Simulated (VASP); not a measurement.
# HfN (Fm-3m) in VASP: elastic constants with PBE

Aim: the elastic constants of HfN with PBE.

Everything below comes from runs of VASP 6.6.1. Logs are shortened: lines on timing, memory, paths and dates and some standing lists are left out, and cuts for length are marked.

### 1 The cell of the first run

The structure is cubic, space group Fm-3m (No. 225). The conventional cell has a = 4.549 Å, b = 4.549 Å, c = 4.549 Å, α = 90.00°, β = 90.00°, γ = 90.00°. Hf (site symmetry m-3m) has 6 N at 2.27 Å within 3.0 Å. N (site symmetry m-3m) has 6 Hf at 2.27 Å within 3.0 Å.

### 2 Elastic constants, PBE

INCAR

```
PREC = Accurate ; ENCUT = 600
EDIFF = 1E-8 ; ISMEAR = -1
SIGMA = 0.15 ; LREAL = False
LASPH = True ; NELM = 100
ALGO = Normal ; ISIF = 3
LWAVE = False ; LCHARG = False
GGA = PE ; IBRION = 6
NFREE = 2 ; POTIM = 0.015
NSW = 1
```

KPOINTS

```
regular mesh
0
Gamma
  16 16 16
```

POSCAR

```
HfN
1.0
    0.0000000000      2.2744268346      2.2744268346
    2.2744268346      0.0000000000      2.2744268346
    2.2744268346      2.2744268346      0.0000000000
Hf N
1 1
Direct
    0.0000000000      0.0000000000      0.0000000000
    0.5000000000      0.5000000000      0.5000000000
```

Potentials or basis: VASP PAW PBE potentials, release 64 (Hf_pv, N).

Command:

```bash
cat potpaw_PBE.64/Hf_pv/POTCAR potpaw_PBE.64/N/POTCAR > POTCAR
mpirun -np 1 vasp_std > vasp.out
```

OUTCAR:

```text
PREC = Accurate
   ENCUT = 600
   EDIFF = 1E-8
   ISMEAR = -1
   LREAL = False
   LASPH = True
   NELM = 100
   ISIF = 3
   GGA = PE
   IBRION = 6
   NFREE = 2
   POTIM = 0.015
   NSW = 1

 ion  position               nearest neighbor table
   1  0.000  0.000  0.000-   2 2.27   2 2.27   2 2.27   2 2.27   2 2.27   2 2.27
   2  0.500  0.500  0.500-   1 2.27   1 2.27   1 2.27   1 2.27   1 2.27   1 2.27

  LATTYP: Found a face centered cubic cell.
 ALAT       =     4.5488536692

  Lattice vectors:

 A1 = (   0.0000000000,   2.2744268346,   2.2744268346)
 A2 = (   2.2744268346,   0.0000000000,   2.2744268346)
 A3 = (   2.2744268346,   2.2744268346,   0.0000000000)

Analysis of symmetry for initial positions (statically):
=====================================================================
 Subroutine PRICEL returns:
 Original cell was already a primitive cell.

 Routine SETGRP: Setting up the symmetry group for a
 face centered cubic supercell.

 Subroutine GETGRP returns: Found 48 space group operations
 (whereof 48 operations were pure point group operations)
 out of a pool of 48 trial point group operations.

The static configuration has the point symmetry O_h .

Analysis of symmetry for dynamics (positions and initial velocities):
=====================================================================
 Subroutine PRICEL returns:
 Original cell was already a primitive cell.

 Routine SETGRP: Setting up the symmetry group for a
 face centered cubic supercell.

 Subroutine GETGRP returns: Found 48 space group operations
 (whereof 48 operations were pure point group operations)
 out of a pool of 48 trial point group operations.

The dynamic configuration has the point symmetry O_h .

 Subroutine INISYM returns: Found 48 space group operations
 (whereof 48 operations are pure point group operations),
 and found     1 'primitive' translations

----------------------------------------------------------------------------------------

                                     Primitive cell

  volume of cell :      23.5313

  direct lattice vectors                    reciprocal lattice vectors
     0.000000000  2.274426835  2.274426835    -0.219835605  0.219835605  0.219835605
     2.274426835  0.000000000  2.274426835     0.219835605 -0.219835605  0.219835605
     2.274426835  2.274426835  0.000000000     0.219835605  0.219835605 -0.219835605

  length of vectors
     3.216525276  3.216525276  3.216525276     0.380766438  0.380766438  0.380766438

  position of ions in fractional coordinates (direct lattice)
     0.000000000  0.000000000  0.000000000
     0.500000000  0.500000000  0.500000000

  ion indices of the primitive-cell ions
   primitive index   ion index
                 1           1
                 2           2

----------------------------------------------------------------------------------------

 KPOINTS: regular mesh

Automatic generation of k-mesh.
 Grid dimensions read from file:
 generate k-points for:   16   16   16

 Generating k-lattice:

  Cartesian coordinates                     Fractional coordinates (reciprocal lattice)
    -0.013739725  0.013739725  0.013739725     0.062500000  0.000000000  0.000000000
[... 111 lines left out ...]

  FORCE on cell =-STRESS in cart. coord.  units (eV):
  Direction    XX          YY          ZZ          XY          YZ          ZX
  --------------------------------------------------------------------------------------
  -------------------------------------------------------------------------------------
  Total       -0.3610789     -0.3610789     -0.3610789      0.0000000      0.0000000      0.0000000
  in kB      -24.5848077    -24.5848077    -24.5848077      0.0000000      0.0000000      0.0000000
  external PRESSURE =     -24.5848077 kB  Pullay stress =       0.0000000 kB
[... 89 lines left out ...]
  FREE ENERGIE OF THE ION-ELECTRON SYSTEM (eV)
  ---------------------------------------------------
  free  energy   TOTEN  =       -21.7765321122 eV

  energy  without entropy=      -21.7327515298  energy(sigma->0) =      -21.75464182

[... ionic steps 4 to 14 ...]

--------------------------------------- Ionic step       15  -------------------------------------------

 number of electron      15.0000001 magnetization

------------------------ aborting loop because EDIFF is reached ----------------------------------------
[... 67 lines left out ...]
--------------------------------------- Ionic step       17  -------------------------------------------

 number of electron      15.0000000 magnetization

 Free energy of the ion-electron system (eV)
  ---------------------------------------------------
  ext. energy  EPLUGINS =         0.00000000
  ---------------------------------------------------
  free energy    TOTEN  =       -21.77975269 eV

  energy without entropy =      -21.73517967  energy(sigma->0) =      -21.75746618

 E-fermi :   8.2063     XC(G=0): -12.6252

 val. band max:        8.2004989491   @ k =   0.0000  -0.1250   0.0625
 cond. band min:       8.2071898681   @ k =   0.3750   0.1250   0.0000
 fundamental gap:      0.0066909189
 Fermi energy:         8.2062866872

 k-point     1 :       0.0000    0.0000    0.0000
  band No.  band energies     occupation
      1     -23.0273      2.00000
      2     -23.0271      2.00000
      3     -23.0271      2.00000
      4      -9.1864      2.00000
      5       5.1961      2.00000
      6       5.1961      2.00000
      7       5.1963      2.00000
      8       7.8689      1.80917
      9       7.8728      1.80458
     10       7.8728      1.80458
     11       9.8067      0.00005
[... 309 lines left out ...]
 k-point    24 :      -0.0625    0.0625    0.0000
  band No.  band energies     occupation
      1     -23.1155      2.00000
      2     -23.0494      2.00000
      3     -23.0291      2.00000
      4      -8.9616      2.00000
      5       4.1896      2.00000
      6       4.5578      2.00000
      7       4.8568      2.00000
      8       8.0053      1.58486
      9       8.0632      1.44381
     10       8.4630      0.30597
     11      10.1411      0.00001

 [... further k-points ...]

------------------------ aborting loop because EDIFF is reached ----------------------------------------

  FORCE on cell =-STRESS in cart. coord.  units (eV):
  Direction    XX          YY          ZZ          XY          YZ          ZX
  --------------------------------------------------------------------------------------
  -------------------------------------------------------------------------------------
  Total       -0.3490924     -0.3606646     -0.3606646     -0.0000000      0.0000000      0.0000000
  in kB      -23.7686798    -24.5565957    -24.5565957     -0.0000000      0.0000000      0.0000000
  external PRESSURE =     -24.2939571 kB  Pullay stress =       0.0000000 kB
[... 17 lines left out ...]
  FREE ENERGIE OF THE ION-ELECTRON SYSTEM (eV)
  ---------------------------------------------------
  free  energy   TOTEN  =       -21.7797526857 eV

  energy  without entropy=      -21.7351796747  energy(sigma->0) =      -21.75746618

 INTERNAL STRAIN TENSORS FROM STRAINED CELLS
 ============================================

 INTERNAL STRAIN TENSOR FOR ION    1 for displacements in x,y,z  (eV/Angst):
          X           Y           Z          XY          YZ          ZX
  --------------------------------------------------------------------------------
  x     0.00000     0.00000    -0.00000     0.00000    -0.00000    -0.00000
  y     0.00000     0.00000    -0.00000     0.00000     0.00000    -0.00000
  z    -0.00000     0.00000     0.00000     0.00000     0.00000     0.00000

 INTERNAL STRAIN TENSORS FROM DISPLACED ATOMS
 ============================================

 INTERNAL STRAIN TENSOR FOR ION    1 for displacements in x,y,z  (eV/Angst):
          X           Y           Z          XY          YZ          ZX
  --------------------------------------------------------------------------------
  x     0.00000     0.00000     0.00000     0.00000     0.00000     0.00000
  y     0.00000     0.00000     0.00000     0.00000     0.00000     0.00000
  z     0.00000     0.00000     0.00000     0.00000     0.00000     0.00000

 INTERNAL STRAIN TENSOR FOR ION    2 for displacements in x,y,z  (eV/Angst):
          X           Y           Z          XY          YZ          ZX
  --------------------------------------------------------------------------------
  x     0.00000     0.00000     0.00000     0.00000     0.00000     0.00000
  y     0.00000     0.00000     0.00000     0.00000     0.00000     0.00000
  z     0.00000     0.00000     0.00000     0.00000     0.00000     0.00000

 Eigenvectors and eigenvalues of the dynamical matrix
 ----------------------------------------------------

   1 f  =   14.285130 THz    89.756121 2PiTHz  476.500656 cm-1    59.078525 meV
             X         Y         Z           dx          dy          dz
      0.000000  0.000000  0.000000    -0.000000   -0.269695    0.000000
      2.274427  2.274427  2.274427     0.000000    0.962946    0.000000
[... 21 lines left out ...]
   6 f/i=    0.000009 THz     0.000055 2PiTHz    0.000294 cm-1     0.000036 meV
             X         Y         Z           dx          dy          dz
      0.000000  0.000000  0.000000     0.007103   -0.289917   -0.918239
      2.274427  2.274427  2.274427     0.001989   -0.081198   -0.257174

--------------------------------------------------------------------------------------------------------

 ELASTIC MODULI CONTR FROM IONIC RELAXATION (kBar)
 Direction    XX          YY          ZZ          XY          YZ          ZX
 --------------------------------------------------------------------------------
 XX           0.0000      0.0000      0.0000      0.0000      0.0000      0.0000
 YY           0.0000      0.0000      0.0000      0.0000      0.0000      0.0000
 ZZ           0.0000      0.0000      0.0000      0.0000      0.0000      0.0000
 XY           0.0000      0.0000      0.0000      0.0000      0.0000      0.0000
 YZ           0.0000      0.0000      0.0000      0.0000      0.0000      0.0000
 ZX           0.0000      0.0000      0.0000      0.0000      0.0000      0.0000
 --------------------------------------------------------------------------------

 TOTAL ELASTIC MODULI (kBar)
 Direction    XX          YY          ZZ          XY          YZ          ZX
 --------------------------------------------------------------------------------
 XX        5660.8172   1095.6047   1095.6047     -0.0000     -0.0000      0.0000
 YY        1095.6047   5660.8172   1095.6047     -0.0000     -0.0000      0.0000
 ZZ        1095.6047   1095.6047   5660.8172     -0.0000     -0.0000      0.0000
 XY          -0.0000     -0.0000     -0.0000   1201.1244     -0.0000      0.0000
 YZ          -0.0000     -0.0000     -0.0000     -0.0000   1201.1244      0.0000
 ZX           0.0000      0.0000      0.0000      0.0000      0.0000   1201.1244
 --------------------------------------------------------------------------------
```

Run time: 36 min. Hardware: 1 thread of Intel Xeon Platinum 8259CL at 2.50GHz (Skylake/Cascade Lake), shared host; peak memory 0.73 GiB.

What came out:

```
Elastic constants C11, C12, C44 : 564, 107, 120 GPa
Voigt bulk modulus              : 259 GPa
Highest phonon frequency at Γ   : 477 cm⁻¹
```

Phonon frequencies in cm⁻¹ (negative: imaginary):
```
              q point        frequencies
(0.000, 0.000, 0.000)  0 0 0 477 477 477
```

Elastic tensor in Voigt notation (GPa, in the Cartesian axes of the cell as first typed):
```
564 107 107   0   0   0
107 564 107   0   0   0
107 107 564   0   0   0
  0   0   0 120   0   0
  0   0   0   0 120   0
  0   0   0   0   0 120
```

Clamped-ion elastic tensor (GPa):
```
564 107 107   0   0   0
107 564 107   0   0   0
107 107 564   0   0   0
  0   0   0 120   0   0
  0   0   0   0 120   0
  0   0   0   0   0 120
```

Note on the elastic constants: the cell is under a tension of 2.5 GPa (a pressure of −2.5 GPa), the mean of the first three numbers on OUTCAR's first "in kB" line. By the convention of its IBRION = 6 tables, VASP leaves the pressure out of the nine constants of the upper-left block (C11, C12, …, C33). The slopes of stress against strain, which give the moduli and decide stability, include it. So 2.5 GPa was taken from those nine, and the others, such as C44, are unchanged. That makes C11 564 GPa in place of 566, and the Voigt bulk modulus 259 GPa in place of 262. The table in the OUTCAR excerpt is as VASP printed it.

Caveat: the cell is under stress, which shifts elastic constants; spin-orbit coupling is left out, which moves the levels of the heavy elements.
